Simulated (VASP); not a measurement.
# BeS2 (Pnnm) in VASP: single point with PBE

Aim: the single point of BeS2 with PBE.

Program: VASP 6.6.1. These are calculated values, not measurements. Logs are shortened: lines on timing, memory, paths and dates and some standing lists are left out, and cuts for length are marked.

## 1. The cell of the first run

The structure is orthorhombic, space group Pnnm (No. 58). The conventional cell has a = 4.559 Å, b = 5.512 Å, c = 3.489 Å, α = 90.00°, β = 90.00°, γ = 90.00°. Within 3.0 Å of Be (site symmetry 2/m) lie 6 S at 2.30 to 2.34 Å. S (site symmetry m) has 1 S at 2.09 Å and 3 Be at 2.30 to 2.34 Å within 2.8 Å.

## 2. Single point, PBE

File INCAR:

```
PREC     = Accurate       # precision mode
ENCUT    = 600            # plane-wave cutoff, eV
EDIFF    = 1E-6           # SCF threshold, eV
ISMEAR   = 0              # smearing method
SIGMA    = 0.2            # smearing width, eV
LREAL    = False          # projectors in reciprocal space
LASPH    = True           # aspherical terms in the spheres
NELM     = 120            # most SCF steps
ALGO     = Normal         # electronic algorithm
ISIF     = 2              # what is computed and relaxed
LWAVE    = False          # write WAVECAR
LCHARG   = False          # write CHGCAR
GGA      = PE             # functional
NBANDS   = 23             # bands
GGA_COMPAT= False
```

File KPOINTS:

```
Automatic mesh
0
Gamma
  4 3 4
```

File POSCAR:

```
BeS2
1.0
    4.5587887539      0.0000000000      0.0000000000
    0.0000000000      5.5122562188      0.0000000000
    0.0000000000      0.0000000000      3.4890077219
Be S
2 4
Direct
    0.5000000000      0.5000000000      0.5000000000
    0.0000000000      0.0000000000      0.0000000000
    0.3145530749      0.8879275008      0.5000000000
    0.6854469251      0.1120724992      0.5000000000
    0.8145530749      0.6120724992      0.0000000000
    0.1854469251      0.3879275008      0.0000000000
```

Potentials or basis: VASP PAW PBE potentials, release 64 (Be, S).

Run with:

```
$ cat potpaw_PBE.64/Be/POTCAR potpaw_PBE.64/S/POTCAR > POTCAR
$ mpirun -np 1 vasp_std > vasp.out
```

OUTCAR:

```text
PREC = Accurate
   ENCUT = 600
   EDIFF = 1E-6
   ISMEAR = 0
   LREAL = False
   LASPH = True
   NELM = 120
   ISIF = 2
   GGA = PE

 ion  position               nearest neighbor table
   1  0.500  0.500  0.500-   4 2.30   3 2.30   5 2.34   5 2.34   6 2.34   6 2.34
   2  0.000  0.000  0.000-   6 2.30   5 2.30   3 2.34   3 2.34   4 2.34   4 2.34
   3  0.315  0.888  0.500-   4 2.09   1 2.30   2 2.34   2 2.34
   4  0.685  0.112  0.500-   3 2.09   1 2.30   2 2.34   2 2.34
   5  0.815  0.612  0.000-   6 2.09   2 2.30   1 2.34   1 2.34
   6  0.185  0.388  0.000-   5 2.09   2 2.30   1 2.34   1 2.34

  LATTYP: Found a simple orthorhombic cell.
 ALAT       =     3.4890077219
 B/A-ratio  =     1.3066146931
 C/A-ratio  =     1.5798922382

  Lattice vectors:

 A1 = (   0.0000000000,   0.0000000000,   3.4890077219)
 A2 = (   4.5587887539,   0.0000000000,   0.0000000000)
 A3 = (   0.0000000000,   5.5122562188,   0.0000000000)

Analysis of symmetry for initial positions (statically):
=====================================================================
 Subroutine PRICEL returns:
 Original cell was already a primitive cell.

 Routine SETGRP: Setting up the symmetry group for a
 simple orthorhombic supercell.

 Subroutine GETGRP returns: Found  8 space group operations
 (whereof  4 operations were pure point group operations)
 out of a pool of  8 trial point group operations.

The static configuration has the point symmetry C_2h.
 The point group associated with its full space group is D_2h.

Analysis of symmetry for dynamics (positions and initial velocities):
=====================================================================
 Subroutine PRICEL returns:
 Original cell was already a primitive cell.

 Routine SETGRP: Setting up the symmetry group for a
 simple orthorhombic supercell.

 Subroutine GETGRP returns: Found  8 space group operations
 (whereof  4 operations were pure point group operations)
 out of a pool of  8 trial point group operations.

The dynamic configuration has the point symmetry C_2h.
 The point group associated with its full space group is D_2h.

 Subroutine INISYM returns: Found  8 space group operations
 (whereof  4 operations are pure point group operations),
 and found     1 'primitive' translations

----------------------------------------------------------------------------------------

                                     Primitive cell

  volume of cell :      87.6760

  direct lattice vectors                    reciprocal lattice vectors
     4.558788754  0.000000000  0.000000000     0.219356512  0.000000000  0.000000000
     0.000000000  5.512256219  0.000000000     0.000000000  0.181413918  0.000000000
     0.000000000  0.000000000  3.489007722     0.000000000  0.000000000  0.286614442

  length of vectors
     4.558788754  5.512256219  3.489007722     0.219356512  0.181413918  0.286614442

  position of ions in fractional coordinates (direct lattice)
     0.500000000  0.500000000  0.500000000
     0.000000000  0.000000000  0.000000000
     0.314553075  0.887927501  0.500000000
     0.685446925  0.112072499  0.500000000
     0.814553075  0.612072499  0.000000000
     0.185446925  0.387927501  0.000000000

  ion indices of the primitive-cell ions
   primitive index   ion index
                 1           1
                 2           2
                 3           3
                 4           4
                 5           5
                 6           6

----------------------------------------------------------------------------------------

 KPOINTS: Automatic mesh

Automatic generation of k-mesh.
 Grid dimensions read from file:
 generate k-points for:    4    3    4

 Generating k-lattice:

  Cartesian coordinates                     Fractional coordinates (reciprocal lattice)
     0.054839128  0.000000000  0.000000000     0.250000000  0.000000000  0.000000000
     0.000000000  0.060471306  0.000000000     0.000000000  0.333333333  0.000000000
     0.000000000  0.000000000  0.071653610     0.000000000  0.000000000  0.250000000

  Length of vectors
     0.054839128  0.060471306  0.071653610

  Shift w.r.t. Gamma in fractional coordinates (k-lattice)
     0.000000000  0.000000000  0.000000000

 Subroutine IBZKPT returns following result:
 ===========================================

 Found     18 irreducible k-points:

 Following reciprocal coordinates:
            Coordinates               Weight
  0.000000  0.000000  0.000000      1.000000
  0.250000  0.000000  0.000000      2.000000
  0.500000  0.000000  0.000000      1.000000
  0.000000  0.333333  0.000000      2.000000
  0.250000  0.333333  0.000000      4.000000
  0.500000  0.333333  0.000000      2.000000
[... 10 lines left out ...]
  0.250000  0.333333  0.500000      4.000000
  0.500000  0.333333  0.500000      2.000000
   k-points           NKPTS =     18   k-points in BZ     NKDIM =     18   number of bands    NBANDS=     23
   number of dos      NEDOS =    301   number of ions     NIONS =      6
   total plane-waves  NPLWV =  48384
   dimension x,y,z NGX =    36 NGY =   48 NGZ =   28
   dimension x,y,z NGXF=    72 NGYF=   96 NGZF=   56
   ions per type =               2   4
   NGX,Y,Z   is equivalent  to a cutoff of  13.13, 14.48, 13.34 a.u.
   NGXF,Y,Z  is equivalent  to a cutoff of  26.26, 28.95, 26.68 a.u.
 SYSTEM =  unknown system
   PREC   = accura    normal or accurate (medium, high low for compatibility)
   ISTART =      0    job   : 0-new  1-cont  2-samecut
   ICHARG =      2    charge: 1-file 2-atom 10-const
   ISPIN  =      1    spin polarized calculation?
   LNONCOLLINEAR =      F non collinear calculations
   LSORBIT =      F    spin-orbit coupling
   LASPH  =      T    aspherical Exc in radial PAW
   ENCUT  =  600.0 eV  44.10 Ry    6.64 a.u.   9.11 11.01  6.97*2*pi/ulx,y,z
   NELM   =    120;   NELMIN=  2; NELMDL= -5     # of ELM steps
   EDIFF  = 0.1E-05   stopping-criterion for ELM
   LREAL  =      F    real-space projection
   EDIFFG = 0.1E-04   stopping-criterion for IOM
   NSW    =      0    number of steps for IOM
   IBRION =     -1    ionic relax: 0-MD 1-quasi-New 2-CG
   NFREE  =      0    steps in history (QN), initial steepest desc. (CG)
   ISIF   =      2    stress and relaxation
   ISYM   =      2    0-nonsym 1-usesym 2-fastsym
   POTIM  = 0.5000    time-step for ionic-motion
   TEBEG  =    0.0;   TEEND  =   0.0 temperature during run
   PSTRESS=    0.0 pullay stress
   NELECT =      28.0000    total number of electrons
   NUPDOWN=      -1.0000    fix difference up-down
   EMIN   =  10.00;   EMAX   =-10.00  energy-range for DOS
   EFERMI =   0.00;   METHOD = LEGACY
   ISMEAR =     0;   SIGMA  =   0.20  broadening in eV -4-tet -1-fermi 0-gaus
   EFERMI_NEDOS =   21; number of points for ismear=-14 and -15
   IALGO  =     38    algorithm
   IMIX   =      4    mixing-type and parameters
     AMIX     =   0.40;   BMIX     =  1.00
     AMIX_MAG =   1.60;   BMIX_MAG =  1.00
  volume/ion in A,a.u.               =      14.61        98.61
  Fermi-wavevector in a.u.,A,eV,Ry     =   1.119010  2.114622 17.036985  1.252183
  Thomas-Fermi vector in A             =   2.255646
   LORBIT       =      0    0 simple, 1 ext, 2 COOP (PROOUT), +10 PAW based schemes
   GGA     = PE    functional components
   LHFCALC =     F    Hartree Fock is set to
   AEXX    =    0.0000 exact exchange contribution
   IVDW    =     0    specifies the selected vdW correction
   LEPSILON=     F    determine dielectric tensor
   LRPA    =     F    only Hartree local field effects (RPA)
 non-spin polarized calculation
 Gauss-broadening in eV      SIGMA  =   0.20
  energy-cutoff  :      600.00
  volume of cell :       87.68
 maximum number of plane-waves:      2946
   NGX = 19   NGY = 23   NGZ = 13

 number of electron      28.0000002 magnetization

 Free energy of the ion-electron system (eV)
  ---------------------------------------------------
  ext. energy  EPLUGINS =         0.00000000
  ---------------------------------------------------
  free energy    TOTEN  =       -26.29067906 eV

  energy without entropy =      -26.29067848  energy(sigma->0) =      -26.29067877

 E-fermi :   7.1205     XC(G=0): -10.3084

 val. band max:        6.4852269751   @ k =   0.0000   0.3333   0.0000
 cond. band min:       7.7463540269   @ k =   0.0000   0.0000   0.5000
 fundamental gap:      1.2611270518
 Fermi energy:         7.1205032366

 k-point     1 :       0.0000    0.0000    0.0000
  band No.  band energies     occupation
      1     -10.0346      2.00000
      2      -8.1982      2.00000
      3      -5.4001      2.00000
      4      -4.9232      2.00000
      5      -0.4195      2.00000
      6       0.4764      2.00000
[... 15 lines left out ...]
     22      12.9318      0.00000
     23      13.3019      0.00000

 k-point     2 :       0.2500    0.0000    0.0000
  band No.  band energies     occupation
      1      -9.7432      2.00000
      2      -8.3391      2.00000
      3      -5.4825      2.00000
      4      -5.4554      2.00000
      5      -0.7619      2.00000
      6       0.2369      2.00000
[... 15 lines left out ...]
     22      12.2966      0.00000
     23      12.6047      0.00000

 k-point     3 :       0.5000    0.0000    0.0000
  band No.  band energies     occupation
      1      -8.9969      2.00000
      2      -8.9969      2.00000
      3      -5.6748      2.00000
      4      -5.6748      2.00000
      5      -0.9039      2.00000
      6      -0.9039      2.00000
[... 15 lines left out ...]
     22      12.0409      0.00000
     23      13.2289      0.00000

 k-point     4 :       0.0000    0.3333    0.0000
  band No.  band energies     occupation
      1      -9.7040      2.00000
      2      -8.8453      2.00000
      3      -4.9883      2.00000
      4      -4.8378      2.00000
      5      -0.6346      2.00000
      6      -0.2903      2.00000
[... 15 lines left out ...]
     22      12.3882      0.00000
     23      13.9178      0.00000

 k-point     5 :       0.2500    0.3333    0.0000
  band No.  band energies     occupation
      1      -9.4498      2.00000
      2      -8.7540      2.00000
      3      -5.6647      2.00000
      4      -5.3399      2.00000
      5      -0.5024      2.00000
      6       0.5937      2.00000
[... 15 lines left out ...]
     22      12.5233      0.00000
     23      12.7663      0.00000

 k-point     6 :       0.5000    0.3333    0.0000
  band No.  band energies     occupation
      1      -8.9059      2.00000
      2      -8.9059      2.00000
      3      -6.0354      2.00000
      4      -6.0354      2.00000
      5       0.2294      2.00000
      6       0.2294      2.00000
[... 15 lines left out ...]
     22      12.9307      0.00000
     23      13.1362      0.00000

 k-point     7 :       0.0000    0.0000    0.2500
  band No.  band energies     occupation
      1      -9.6425      2.00000
      2      -8.2518      2.00000
      3      -5.0547      2.00000
      4      -4.6713      2.00000
      5      -0.0993      2.00000
      6       0.2097      2.00000
[... 197 lines left out ...]
     22      13.2014      0.00000
     23      13.9065      0.00000

 k-point    15 :       0.5000    0.0000    0.5000
  band No.  band energies     occupation
      1      -8.3983      2.00000
      2      -8.3983      2.00000
      3      -5.4627      2.00000
      4      -5.4627      2.00000
      5       0.2387      2.00000
      6       0.2387      2.00000
[... 15 lines left out ...]
     22      13.3083      0.00000
     23      14.2331      0.00000

 k-point    16 :       0.0000    0.3333    0.5000
  band No.  band energies     occupation
      1      -8.7493      2.00000
      2      -8.7493      2.00000
      3      -4.6389      2.00000
      4      -4.6389      2.00000
      5      -0.2780      2.00000
      6      -0.2780      2.00000
[... 15 lines left out ...]
     22      13.1757      0.00000
     23      14.3527      0.00000

 k-point    17 :       0.2500    0.3333    0.5000
  band No.  band energies     occupation
      1      -8.5870      2.00000
      2      -8.5813      2.00000
      3      -5.0406      2.00000
      4      -4.9841      2.00000
      5      -0.9491      2.00000
      6      -0.4365      2.00000
[... 15 lines left out ...]
     22      13.2522      0.00000
     23      14.6822      0.00000

 k-point    18 :       0.5000    0.3333    0.5000
  band No.  band energies     occupation
      1      -8.3846      2.00000
      2      -8.3846      2.00000
      3      -5.4290      2.00000
      4      -5.4290      2.00000
      5      -0.3385      2.00000
      6      -0.3385      2.00000
[... 15 lines left out ...]
     22      12.2590      0.00000
     23      13.3751      0.00000

------------------------ aborting loop because EDIFF is reached ----------------------------------------

  FORCE on cell =-STRESS in cart. coord.  units (eV):
  Direction    XX          YY          ZZ          XY          YZ          ZX
  --------------------------------------------------------------------------------------
  -------------------------------------------------------------------------------------
  Total       -0.4962202     -0.2648735     -0.0119694      0.0000000      0.0000000      0.0000000
  in kB       -9.0678471     -4.8402555     -0.2187267      0.0000000      0.0000000      0.0000000
  external PRESSURE =      -4.7089431 kB  Pullay stress =       0.0000000 kB

 VOLUME and BASIS-vectors are now :
 -----------------------------------------------------------------------------
  energy-cutoff  :      600.00
  volume of cell :       87.68
      direct lattice vectors                 reciprocal lattice vectors
     4.558788754  0.000000000  0.000000000     0.219356512  0.000000000  0.000000000
     0.000000000  5.512256219  0.000000000     0.000000000  0.181413918  0.000000000
     0.000000000  0.000000000  3.489007722     0.000000000  0.000000000  0.286614442

 POSITION                                       TOTAL-FORCE (eV/Angst)
 -----------------------------------------------------------------------------------
      2.27939      2.75613      1.74450         0.000000      0.000000      0.000000
      0.00000      0.00000      0.00000         0.000000      0.000000      0.000000
      1.43398      4.89448      1.74450         0.097969      0.035351     -0.000000
      3.12481      0.61777      1.74450        -0.097969     -0.035351      0.000000
      3.71338      3.37390      0.00000         0.097969     -0.035351     -0.000000
      0.84541      2.13836      0.00000        -0.097969      0.035351      0.000000
 -----------------------------------------------------------------------------------
    total drift:                                0.000000     -0.000000      0.000000

  FREE ENERGIE OF THE ION-ELECTRON SYSTEM (eV)
  ---------------------------------------------------
  free  energy   TOTEN  =       -26.2906790588 eV

  energy  without entropy=      -26.2906784817  energy(sigma->0) =      -26.29067877
```

Run time: 52 s. Hardware: 1 thread of Intel Xeon 8481C, shared host; peak memory 0.21 GiB.

Results:

```yaml
Free_energy: -26.2907 eV
Pressure: -0.5 GPa
Largest_force: 0.104 eV/Å
Band_gap_on_the_k_mesh: 1.26 eV (least direct gap 1.43 eV)
```

Forces on the atoms (eV/Å):
```
Be   0.000  0.000  0.000
Be   0.000  0.000  0.000
S    0.098  0.035  0.000
S   -0.098 -0.035  0.000
S    0.098 -0.035  0.000
S   -0.098  0.035  0.000
```

Stress tensor (GPa, compression positive):
```
-0.91  0.00  0.00
 0.00 -0.48  0.00
 0.00  0.00 -0.02
```

Caveat: the k points lie up to 0.45 Å⁻¹ apart.
